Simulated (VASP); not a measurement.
# SnS2 (P-3m1) in VASP: further runs

The runs below take SnS2 through single point, with HSE06, r2SCAN.

Program: VASP 6.6.1. These are calculated values, not measurements. Logs are shortened: lines on timing, memory, paths and dates and some standing lists are left out, and cuts for length are marked.

### Step 1. The cell of the first run

Symmetry: P-3m1, No. 164, trigonal system. The conventional cell has a = 3.807 Å, b = 3.807 Å, c = 5.748 Å, α = 90.00°, β = 90.00°, γ = 120.00°. Sn (site symmetry -3m) has 6 S at 2.61 Å within 3.4 Å. Within 3.4 Å of S (site symmetry 3m) lie 3 Sn at 2.61 Å.

### Step 2. Single point, HSE06 (epitaxial xy strain +4.0%)

File POSCAR:

```
SnS2
1.0
    3.8071849988      0.0000000000      0.0000000000
   -1.9035924994      3.2971189259      0.0000000000
    0.0000000000      0.0000000000      5.7475175151
Sn S
1 2
Direct
    0.0000000000      0.0000000000      0.0000000000
    0.3333333333      0.6666666667      0.2457484907
    0.6666666667      0.3333333333      0.7542515093
```

File INCAR.step1:

```
  ALGO = Normal
  EDIFF = 1E-5
  ENCUT = 400
  GGA = PE
  GGA_COMPAT = F
  ISIF = 2
  ISMEAR = 0
  KPAR = 4
  LASPH = T
  LCHARG = F
  LREAL = F
  LWAVE = T
  NBANDS = 20
  NELM = 120
  PREC = Accurate
  SIGMA = 0.01
```

File INCAR.step2:

```
  ALGO = Normal
  EDIFF = 1E-6
  ENCUT = 400
  GGA = PE
  GGA_COMPAT = F
  HFSCREEN = 0.2079
  ISIF = 2
  ISMEAR = 0
  ISTART = 1
  KPAR = 4
  LASPH = T
  LCHARG = F
  LHFCALC = T
  LREAL = F
  LWAVE = F
  NBANDS = 20
  NELM = 120
  PREC = Accurate
  PRECFOCK = Normal
  SIGMA = 0.01
```

File KPOINTS:

```
k-points
0
Gamma
  6 6 4
```

Potentials or basis: VASP PAW PBE potentials, release 64 (Sn_d, S).

Launch:

```bash
$ cat potpaw_PBE.64/Sn_d/POTCAR potpaw_PBE.64/S/POTCAR > POTCAR
$ cp INCAR.step1 INCAR
$ mpirun -np 4 vasp_std > vasp.out
$ cp INCAR.step2 INCAR
$ mpirun -np 4 vasp_std > vasp.out
```

OUTCAR:

```text
EDIFF = 1E-6
   ENCUT = 400
   GGA = PE
   HFSCREEN = 0.2079
   ISIF = 2
   ISMEAR = 0
   ISTART = 1
   LASPH = T
   LHFCALC = T
   LREAL = F
   NELM = 120
   PREC = Accurate
   PRECFOCK = Normal

 ion  position               nearest neighbor table
   1  0.000  0.000  0.000-   2 2.61   3 2.61   3 2.61   2 2.61   3 2.61   2 2.61
   2  0.333  0.667  0.246-   1 2.61   1 2.61   1 2.61
   3  0.667  0.333  0.754-   1 2.61   1 2.61   1 2.61

  LATTYP: Found a hexagonal cell.
 ALAT       =     3.8071849988
 C/A-ratio  =     1.5096501790

  Lattice vectors:

 A1 = (   3.8071849988,   0.0000000000,   0.0000000000)
 A2 = (  -1.9035924994,   3.2971189259,   0.0000000000)
 A3 = (   0.0000000000,   0.0000000000,   5.7475175151)

Analysis of symmetry for initial positions (statically):
=====================================================================
 Subroutine PRICEL returns:
 Original cell was already a primitive cell.

 Routine SETGRP: Setting up the symmetry group for a
 hexagonal supercell.

 Subroutine GETGRP returns: Found 12 space group operations
 (whereof 12 operations were pure point group operations)
 out of a pool of 24 trial point group operations.

The static configuration has the point symmetry D_3d.

Analysis of symmetry for dynamics (positions and initial velocities):
=====================================================================
 Subroutine PRICEL returns:
 Original cell was already a primitive cell.

 Routine SETGRP: Setting up the symmetry group for a
 hexagonal supercell.

 Subroutine GETGRP returns: Found 12 space group operations
 (whereof 12 operations were pure point group operations)
 out of a pool of 24 trial point group operations.

The dynamic configuration has the point symmetry D_3d.

 Subroutine INISYM returns: Found 12 space group operations
 (whereof 12 operations are pure point group operations),
 and found     1 'primitive' translations

----------------------------------------------------------------------------------------

                                     Primitive cell

[... 91 lines left out ...]
   EDIFF  = 0.1E-05   stopping-criterion for ELM
   LREAL  =      F    real-space projection
   EDIFFG = 0.1E-04   stopping-criterion for IOM
   NSW    =      0    number of steps for IOM
   IBRION =     -1    ionic relax: 0-MD 1-quasi-New 2-CG
   NFREE  =      0    steps in history (QN), initial steepest desc. (CG)
   ISIF   =      2    stress and relaxation
   ISYM   =      3    0-nonsym 1-usesym 2-fastsym
   POTIM  = 0.5000    time-step for ionic-motion
   TEBEG  =    0.0;   TEEND  =   0.0 temperature during run
   PSTRESS=    0.0 pullay stress
   NELECT =      26.0000    total number of electrons
   NUPDOWN=      -1.0000    fix difference up-down
   EMIN   =  10.00;   EMAX   =-10.00  energy-range for DOS
   EFERMI =   0.00;   METHOD = LEGACY
   ISMEAR =     0;   SIGMA  =   0.01  broadening in eV -4-tet -1-fermi 0-gaus
   EFERMI_NEDOS =   21; number of points for ismear=-14 and -15
   IALGO  =     38    algorithm
   IMIX   =      1    mixing-type and parameters
     AMIX     =   0.40;   BMIX     =  1.00
     AMIX_MAG =   1.60;   BMIX_MAG =  1.00
  volume/ion in A,a.u.               =      24.05       162.29
  Fermi-wavevector in a.u.,A,eV,Ry     =   1.165001  2.201533 18.466200  1.357227
  Thomas-Fermi vector in A             =   2.301532
   LORBIT       =      0    0 simple, 1 ext, 2 COOP (PROOUT), +10 PAW based schemes
   GGA     = PE    functional components
   LHFCALC =     T    Hartree Fock is set to
   PRECFOCK=normal    Normal, Fast or Accurate (Low or Medium for compatibility)
   ENCUT4O =  -1.0   cutoff for four orbital integrals eV
   NKREDX  =     1    reduce k-point grid by
   NKREDY  =     1    reduce k-point grid by
   NKREDZ  =     1    reduce k-point grid by
   AEXX    =    0.2500 exact exchange contribution
   HFSCREEN=    0.2079 screening length (either q_TF or 0.3 A-1)
   HFSCREENC=   0.2079 screening length for correlation (either q_TF or 0.3 A-1)
   ENCUTFOCK=  -1.0 apply spherical cutoff to Coloumb kernel
   IVDW    =     0    specifies the selected vdW correction
   LEPSILON=     F    determine dielectric tensor
   LRPA    =     F    only Hartree local field effects (RPA)
 non-spin polarized calculation
 Gauss-broadening in eV      SIGMA  =   0.01
  energy-cutoff  :      400.00
  volume of cell :       72.15
 maximum number of plane-waves:      1336
 NGX is ok and might be reduce to    28

 number of electron      26.0000005 magnetization

 Free energy of the ion-electron system (eV)
  ---------------------------------------------------
  ext. energy  EPLUGINS =         0.00000000
  ---------------------------------------------------
  free energy    TOTEN  =       -16.08242406 eV

  energy without entropy =      -16.08242406  energy(sigma->0) =      -16.08242406

 E-fermi :   3.8698     XC(G=0):  -7.7638

 val. band max:        3.7544307176   @ k =   0.0000   0.0000   0.0000
 cond. band min:       5.5689399852   @ k =   0.0000   0.0000   0.0000
 fundamental gap:      1.8145092675
 Fermi energy:         3.8698491772

 k-point     1 :       0.0000    0.0000    0.0000
  band No.  band energies     occupation
      1     -19.4718      2.00000
      2     -19.4718      2.00000
      3     -19.4390      2.00000
      4     -19.4034      2.00000
      5     -19.4034      2.00000
      6     -11.2831      2.00000
[... 541 lines left out ...]
     19      13.8506      0.00000
     20      13.8562      0.00000

------------------------ aborting loop because EDIFF is reached ----------------------------------------

  FORCE on cell =-STRESS in cart. coord.  units (eV):
  Direction    XX          YY          ZZ          XY          YZ          ZX
  --------------------------------------------------------------------------------------
  -------------------------------------------------------------------------------------
  Total       -2.6294967     -2.6294967     -0.0709418     -0.0000000      0.0000000      0.0000000
  in kB      -58.3934754    -58.3934754     -1.5754109     -0.0000000      0.0000000      0.0000000
  external PRESSURE =     -39.4541205 kB  Pullay stress =       0.0000000 kB

 VOLUME and BASIS-vectors are now :
 -----------------------------------------------------------------------------
  energy-cutoff  :      400.00
  volume of cell :       72.15
      direct lattice vectors                 reciprocal lattice vectors
     3.807184999  0.000000000  0.000000000     0.262661258  0.151647548  0.000000000
    -1.903592499  3.297118926  0.000000000     0.000000000  0.303295096  0.000000000
     0.000000000  0.000000000  5.747517515     0.000000000  0.000000000  0.173988161

 POSITION                                       TOTAL-FORCE (eV/Angst)
 -----------------------------------------------------------------------------------
      0.00000      0.00000      0.00000        -0.000000      0.000000      0.000000
     -0.00000      2.19808      1.41244         0.000000      0.000000     -0.275858
      1.90359      1.09904      4.33507        -0.000000     -0.000000      0.275858
 -----------------------------------------------------------------------------------
    total drift:                               -0.000003     -0.000005     -0.000009

  FREE ENERGIE OF THE ION-ELECTRON SYSTEM (eV)
  ---------------------------------------------------
  free  energy   TOTEN  =       -16.0824240566 eV

  energy  without entropy=      -16.0824240566  energy(sigma->0) =      -16.08242406
```

OUTCAR.step1:

```text
EDIFF = 1E-5
   ENCUT = 400
   GGA = PE
   ISIF = 2
[... 777 lines left out ...]
      0.00000      0.00000      0.00000        -0.000000      0.000000      0.000000
     -0.00000      2.19808      1.41244         0.000000     -0.000000      0.177245
      1.90359      1.09904      4.33507        -0.000000      0.000000     -0.177245
 -----------------------------------------------------------------------------------
    total drift:                               -0.000000     -0.000000      0.000000

  FREE ENERGIE OF THE ION-ELECTRON SYSTEM (eV)
  ---------------------------------------------------
  free  energy   TOTEN  =       -13.1267051634 eV

  energy  without entropy=      -13.1267051634  energy(sigma->0) =      -13.12670516
```

It took 18 min on 4 MPI ranks of Intel Xeon Platinum 8259CL at 2.50GHz (Skylake/Cascade Lake), shared host; peak memory 0.29 GiB.

Results:

```yaml
Free_energy: -16.0824 eV
Pressure: -3.9 GPa
Largest_force: 0.276 eV/Å
Band_gap_on_the_k_mesh: 1.81 eV
```

Forces in eV/Å, atoms in the order of the input:
```
Sn   0.000  0.000  0.000
S    0.000  0.000 -0.276
S    0.000  0.000  0.276
```

Caveat: the cell differs from its parent crystal (epitaxial xy strain +4.0%); the stress differs along the axes, from -6 to -0 GPa; the PAW data sets were made with another functional, which shifts forces and pressure a little; spin-orbit coupling is left out, which moves the levels of the heavy elements; this functional lacks dispersion, which binds layers or chains, so the pressure and a relaxed spacing across them are unreliable. A k mesh can miss the band edges.

### Step 3. Single point, r2SCAN, non-collinear spin, zero start, spin-orbit coupling (epitaxial xy strain -1.0%)

File POSCAR:

```
SnS2
1.0
    3.6241472585      0.0000000000      0.0000000000
   -1.8120736292      3.1386035929      0.0000000000
    0.0000000000      0.0000000000      6.0119226749
Sn S
1 2
Direct
    0.0000000000      0.0000000000      0.0000000000
    0.3333333333      0.6666666667      0.2457308166
    0.6666666667      0.3333333333      0.7542691834
```

File INCAR.step1:

```
  PREC = Accurate
  ENCUT = 550
  ISMEAR = 0
  SIGMA = 0.01
  LREAL = False
  LASPH = True
  NELM = 200
  MAGMOM = 0 0 0 0 0 0 0 0 0
  LSORBIT = True
  GGA_COMPAT = False
  NBANDS = 39
  GGA = PE
  ALGO = Normal
  EDIFF = 1E-5
  LWAVE = True
  LCHARG = False
```

File INCAR.step2:

```
  PREC = Accurate
  ENCUT = 550
  EDIFF = 1E-6
  ISMEAR = 0
  SIGMA = 0.01
  LREAL = False
  LASPH = True
  NELM = 200
  ALGO = Normal
  ISIF = 2
  LWAVE = False
  LCHARG = True
  MAGMOM = 0 0 0 0 0 0 0 0 0
  LORBIT = 11
  LSORBIT = True
  GGA_COMPAT = False
  LORBMOM = True
  METAGGA = R2SCAN
  LMIXTAU = True
  LVHAR = True
  NBANDS = 39
  ISTART = 1
```

File KPOINTS:

```
Automatic mesh
0
Gamma
  12 12 4
```

Potentials or basis: VASP PAW PBE potentials, release 64 (Sn_d, S).

Launch:

```bash
$ cat potpaw_PBE.64/Sn_d/POTCAR potpaw_PBE.64/S/POTCAR > POTCAR
$ cp INCAR.step1 INCAR
$ mpirun -np 1 vasp_ncl > vasp.out
$ cp INCAR.step2 INCAR
$ mpirun -np 1 vasp_ncl > vasp.out
```

OUTCAR:

```text
PREC = Accurate
   ENCUT = 550
   EDIFF = 1E-6
   ISMEAR = 0
   LREAL = False
   LASPH = True
   NELM = 200
   ISIF = 2
   LORBIT = 11
   LSORBIT = True
   METAGGA = R2SCAN
   ISTART = 1

 ion  position               nearest neighbor table
   1  0.000  0.000  0.000-   2 2.56   3 2.56   2 2.56   3 2.56   3 2.56   2 2.56
   2  0.333  0.667  0.246-   1 2.56   1 2.56   1 2.56
   3  0.667  0.333  0.754-   1 2.56   1 2.56   1 2.56

  LATTYP: Found a hexagonal cell.
 ALAT       =     3.6241472585
 C/A-ratio  =     1.6588516542

  Lattice vectors:

 A1 = (   3.6241472585,   0.0000000000,   0.0000000000)
 A2 = (  -1.8120736292,   3.1386035929,   0.0000000000)
 A3 = (   0.0000000000,   0.0000000000,   6.0119226749)

Analysis of symmetry for initial positions (statically):
=====================================================================
 Subroutine PRICEL returns:
 Original cell was already a primitive cell.

 Routine SETGRP: Setting up the symmetry group for a
 hexagonal supercell.

 Subroutine GETGRP returns: Found 12 space group operations
 (whereof 12 operations were pure point group operations)
 out of a pool of 24 trial point group operations.

The static configuration has the point symmetry D_3d.

Analysis of symmetry for dynamics (positions and initial velocities):
=====================================================================
 Subroutine PRICEL returns:
 Original cell was already a primitive cell.

 Routine SETGRP: Setting up the symmetry group for a
 hexagonal supercell.

 Subroutine GETGRP returns: Found 12 space group operations
 (whereof 12 operations were pure point group operations)
 out of a pool of 24 trial point group operations.

The dynamic configuration has the point symmetry D_3d.

Analysis of structural, dynamic, and magnetic symmetry:
=====================================================================
 Subroutine PRICEL returns:
 Original cell was already a primitive cell.

[... 1195 lines left out ...]
  2         0.000   0.000   0.000
  3        -0.000   0.000  -0.000
 ----------------------------------------
            0.000   0.000   0.000

 orbital moment (y)

 # of ion     p       d       tot
 ----------------------------------------
  1        -0.000   0.000   0.000
  2         0.000   0.000   0.000
  3         0.000   0.000   0.000
 ----------------------------------------
            0.000   0.000   0.000

 orbital moment (z)

 # of ion     p       d       tot
 ----------------------------------------
  1         0.000   0.000   0.000
  2         0.000   0.000   0.000
  3         0.000   0.000   0.000
 ----------------------------------------
            0.000   0.000   0.000

 Spin-Orbit-Coupling matrix elements

 Ion:    1  E_soc:     -0.0810198
 l=   1
     0.0000000    -0.0076736    -0.0077459
    -0.0076736     0.0000000    -0.0076736
    -0.0077459    -0.0076736     0.0000000
 l=   2
     0.0000000    -0.0011562     0.0000000    -0.0011562    -0.0046726
    -0.0011562     0.0000000    -0.0034873    -0.0011449    -0.0011562
     0.0000000    -0.0034873     0.0000000    -0.0034873     0.0000000
    -0.0011562    -0.0011449    -0.0034873     0.0000000    -0.0011562
    -0.0046726    -0.0011562     0.0000000    -0.0011562     0.0000000
 l=   3
     0.0000000     0.0000000     0.0000000     0.0000000     0.0000000     0.0000000     0.0000000
     0.0000000     0.0000000     0.0000000     0.0000000     0.0000000     0.0000000     0.0000000
     0.0000000     0.0000000     0.0000000     0.0000000     0.0000000     0.0000000     0.0000000
     0.0000000     0.0000000     0.0000000     0.0000000     0.0000000     0.0000000     0.0000000
[... 29 lines left out ...]
 l=   2
     0.0000000     0.0000000     0.0000000     0.0000000     0.0000000
     0.0000000     0.0000000     0.0000000     0.0000000     0.0000000
     0.0000000     0.0000000     0.0000000     0.0000000     0.0000000
     0.0000000     0.0000000     0.0000000     0.0000000     0.0000000
     0.0000000     0.0000000     0.0000000     0.0000000     0.0000000
 l=   3
     0.0000000     0.0000000     0.0000000     0.0000000     0.0000000     0.0000000     0.0000000
     0.0000000     0.0000000     0.0000000     0.0000000     0.0000000     0.0000000     0.0000000
     0.0000000     0.0000000     0.0000000     0.0000000     0.0000000     0.0000000     0.0000000
     0.0000000     0.0000000     0.0000000     0.0000000     0.0000000     0.0000000     0.0000000
     0.0000000     0.0000000     0.0000000     0.0000000     0.0000000     0.0000000     0.0000000
     0.0000000     0.0000000     0.0000000     0.0000000     0.0000000     0.0000000     0.0000000
     0.0000000     0.0000000     0.0000000     0.0000000     0.0000000     0.0000000     0.0000000

 total charge

# of ion       s       p       d       tot
------------------------------------------
    1        0.977   1.090  10.163  12.230
    2        1.353   2.371   0.000   3.724
    3        1.353   2.371   0.000   3.724
--------------------------------------------------
tot          3.683   5.832  10.163  19.678

 magnetization (x)

# of ion       s       p       d       tot
------------------------------------------
    1        0.000   0.000   0.000   0.000
    2       -0.000   0.000   0.000  -0.000
    3       -0.000   0.000   0.000  -0.000
--------------------------------------------------
tot         -0.000   0.000   0.000  -0.000

 magnetization (y)

# of ion       s       p       d       tot
------------------------------------------
    1        0.000  -0.000   0.000  -0.000
    2        0.000   0.000   0.000   0.000
    3        0.000   0.000   0.000   0.000
--------------------------------------------------
tot          0.000  -0.000   0.000  -0.000

 magnetization (z)

# of ion       s       p       d       tot
------------------------------------------
    1        0.000  -0.000   0.000   0.000
    2        0.000   0.000   0.000   0.000
    3        0.000   0.000   0.000   0.000
--------------------------------------------------
tot          0.000  -0.000   0.000   0.000
```

OUTCAR.step1:

```text
PREC = Accurate
   ENCUT = 550
   ISMEAR = 0
   LREAL = False
   LASPH = True
   NELM = 200
   LSORBIT = True
   GGA = PE
[... 1296 lines left out ...]
     0.0000000     0.0000000     0.0000000     0.0000000     0.0000000     0.0000000     0.0000000
     0.0000000     0.0000000     0.0000000     0.0000000     0.0000000     0.0000000     0.0000000
     0.0000000     0.0000000     0.0000000     0.0000000     0.0000000     0.0000000     0.0000000
     0.0000000     0.0000000     0.0000000     0.0000000     0.0000000     0.0000000     0.0000000
     0.0000000     0.0000000     0.0000000     0.0000000     0.0000000     0.0000000     0.0000000

=======================================================================

 ========================================================
```

OSZICAR.step1:

```text
N       E                     dE             d eps       ncg     rms          rms(c)
DAV:   1     0.273283989356E+03    0.27328E+03   -0.11981E+04  5822   0.168E+03
DAV:   2     0.315986686565E+02   -0.24169E+03   -0.22802E+03  5452   0.504E+02
DAV:   3    -0.111715098842E+02   -0.42770E+02   -0.41597E+02  6377   0.164E+02
DAV:   4    -0.136180169411E+02   -0.24465E+01   -0.24301E+01  6675   0.429E+01
DAV:   5    -0.136941562718E+02   -0.76139E-01   -0.76112E-01  7584   0.770E+00    0.894E+00
DAV:   6    -0.132194415116E+02    0.47471E+00   -0.63383E-01  7913   0.108E+01    0.626E+00
DAV:   7    -0.131947814229E+02    0.24660E-01   -0.31251E-01  7037   0.365E+00    0.216E+00
DAV:   8    -0.131937196177E+02    0.10618E-02   -0.26508E-02  7794   0.172E+00    0.102E+00
DAV:   9    -0.131939951195E+02   -0.27550E-03   -0.26897E-03  6969   0.374E-01    0.302E-01
DAV:  10    -0.131940333213E+02   -0.38202E-04   -0.52540E-04  7850   0.236E-01    0.118E-01
DAV:  11    -0.131940474956E+02   -0.14174E-04   -0.19706E-04  6362   0.895E-02    0.409E-02
DAV:  12    -0.131940701089E+02   -0.22613E-04   -0.25147E-05  5717   0.410E-02    0.263E-02
DAV:  13    -0.131940702854E+02   -0.17649E-06   -0.13600E-06  4137   0.151E-02
   1 F= -.13194070E+02 E0= -.13194070E+02  d E =-.100721E-22  mag=     0.0000    -0.0000     0.0000
```

It took 26 min on 1 thread of Oxide Virtual Turin-like, shared host; peak memory 0.54 GiB.

What came out:

- Free energy: -42.2519 eV
- Pressure: 1.9 GPa
- Largest force: 0.043 eV/Å
- Net moment: 0.00 μB per cell
- Valence electrons inside the program's atomic spheres: Sn 12.23; S 3.72

Forces in eV/Å, atoms in the order of the input:
```
Sn   0.000  0.000  0.000
S    0.000  0.000 -0.043
S    0.000  0.000  0.043
```

Moments on the atoms (μB; x, y, z):
```
Sn  0.00 0.00 0.00
S   0.00 0.00 0.00
S   0.00 0.00 0.00
```

Caveat: the cell differs from its parent crystal (epitaxial xy strain -1.0%); the PAW data sets were made with another functional, which shifts forces and pressure a little.

[end of part 1 of 2]
